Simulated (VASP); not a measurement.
Se, 2 atoms in the cell. It takes space group R-3m (No. 166, trigonal). The conventional cell has a = 2.991 Å, b = 2.991 Å, c = 5.531 Å, α = 90.00°, β = 90.00°, γ = 120.00°. Within 3.3 Å of Se (site symmetry -3m) lie 12 Se at 2.53 to 2.99 Å. 

| Quantity | Value |
| --- | --- |
| Program | VASP 6.6.1 |
| Task | single point |
| Functional | PBE |
| Potentials or basis | VASP PAW PBE potentials, release 64 (Se) |
| Cutoff | 520 eV |
| k mesh | 14 × 14 × 14 |
| Occupations | fermi-dirac, width 0.05 eV |
| Spin | no spin polarisation |
| Dipole correction | no |
| Further INCAR settings | ALGO = Normal; EDIFF = 1e-07; NBANDS = 13 |

Potentials or basis: VASP PAW PBE potentials, release 64 (Se).

Launch:

```bash
$ cat potpaw_PBE.64/Se/POTCAR > POTCAR
$ mpirun -np 1 vasp_std > vasp.out
```

Hardware: 1 thread of Intel(R) Xeon(R) Processor (Emerald Rapids), with other jobs on the host.

Question: Estimate the wall time of this run.

Answer: It took 3.3 min on 1 thread of Intel(R) Xeon(R) Processor (Emerald Rapids), with other jobs on the host, peak memory 0.24 GiB. Counts: scf iterations 12, k points 288.
